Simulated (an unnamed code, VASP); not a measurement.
## Two plane-wave programs on HfS2

The input POSCAR:

```
HfS2
1.0
    3.5576900372      0.0000000000      0.0000000000
   -1.7788450186      3.0810499510      0.0000000000
    0.0000000000      0.0000000000      5.7607909907
Hf S
1 2
Direct
    0.0000000000      0.0000000000      0.0000000000
    0.3333333333      0.6666666667      0.2541768758
    0.6666666667      0.3333333333      0.7458231242
```

Contents of INCAR.step1:

```
SYSTEM = HfS2
PREC = Accurate ; ENCUT = 400
EDIFF = 1E-5 ; ISMEAR = 0
SIGMA = 0.01 ; LREAL = .False.
LASPH = .True. ; NELM = 120
ALGO = Normal ; ISIF = 2
LWAVE = .True. ; GGA = PE
NBANDS = 18 ; GGA_COMPAT = .False.
```

The input INCAR.step2:

```
SYSTEM = HfS2
PREC = Accurate ; ENCUT = 400
EDIFF = 1E-6 ; ISMEAR = 0
SIGMA = 0.01 ; LREAL = .False.
LASPH = .True. ; NELM = 120
ALGO = Normal ; ISIF = 2
LWAVE = .False. ; LCHARG = .True.
GGA = PE ; LHFCALC = .True.
HFSCREEN = 0.2079 ; PRECFOCK = Normal
LELF = .True. ; LVHAR = .True.
ISTART = 1 ; NBANDS = 18
GGA_COMPAT = .False.
```

KPOINTS

```
regular mesh
0
Gamma
  6 6 4
  0 0 0
```

Input for the unnamed code:

```yaml
crystal:
  lattice:
    - [3.5576900372, 0.0, 0.0]
    - [-1.7788450186, 3.081049951, 0.0]
    - [0.0, 0.0, 5.7607909907]
  atoms:
    - { symbol: Hf, position: [0.0, 0.0, 0.0] }
    - { symbol: S, position: [0.3333333333, 0.6666666667, 0.2541768758] }
    - { symbol: S, position: [0.6666666667, 0.3333333333, 0.7458231242] }
kpoints:
  mp_grid: { grid: [6, 6, 4] }
  band_path:
    path:
      - [0.0, 0.0, 0.0]
      - [0.5, 0.0, 0.0]
      - [0.3333333333, 0.3333333333, 0.0]
      - [0.0, 0.0, 0.5]
      - [0.5, 0.0, 0.5]
      - [0.3333333333, 0.3333333333, 0.5]
      - [0.0, 0.25, 0.25]
      - [-0.057292, 0.026042, 0.0]
      - [0.0, 0.5, 0.5]
    npoints: 1
hamiltonian:
  xc: hse06
scf:
  occupations: { method: fixed }
  n_extra_bands: 4
output:
  forces: true
  stress: true
  eigenvalues: true
```

Change from the starting cell: hydrostatic strain -2.0%.

Alike in both runs: task single point; functional HSE06; k mesh 6 × 6 × 4; no spin polarisation.

```csv
,VASP,unnamed code
version,VASP 6.6.1,unnamed code
potentials or method,"VASP PAW PBE potentials, release 64 (Hf_pv, S)","plane waves, PAW"
plane-wave cutoff (eV),400,420
occupations,"gaussian, width 0.01 eV",fixed
valence electrons in the cell,22,38
```

VASP gave:

| Quantity | Value |
| --- | --- |
| gap on the k mesh at the Fermi level (eV) | 1.55 |
| pressure (GPa) | 3.2 |
| traceless stress, the component that is largest in VASP (GPa) | -1.50 |
| rms of the force components (eV/Å) | 0.094 |

What did the unnamed code give for the same quantities?

gap on the k mesh at the Fermi level (eV): 1.56; pressure (GPa): 4.6; traceless stress, the component that is largest in VASP (GPa): -1.74; rms of the force components (eV/Å): 0.024.

Atom by atom the forces differ by 0.070 eV/Å (rms over components). VASP's potentials hold 22 valence electrons a cell and the unnamed code's 38, so a difference there can come from the potentials and not from the codes. The unnamed code's warnings: stress exchange threshold loose, stress scf threshold loose.

Neither program's run includes spin-orbit coupling.

Run times:

- unnamed code: 57 s of wall time on 4 threads of an Arm Neoverse V1, started by `dft run input.yaml --threads 4 --pin off --max-ram 4608MiB --backend cpu --events-out ev --progress --plain --runs-dir out`.

Each run was timed once on a shared host, so it is rough. A time includes anything else that the run computed. The unnamed code was a development build.
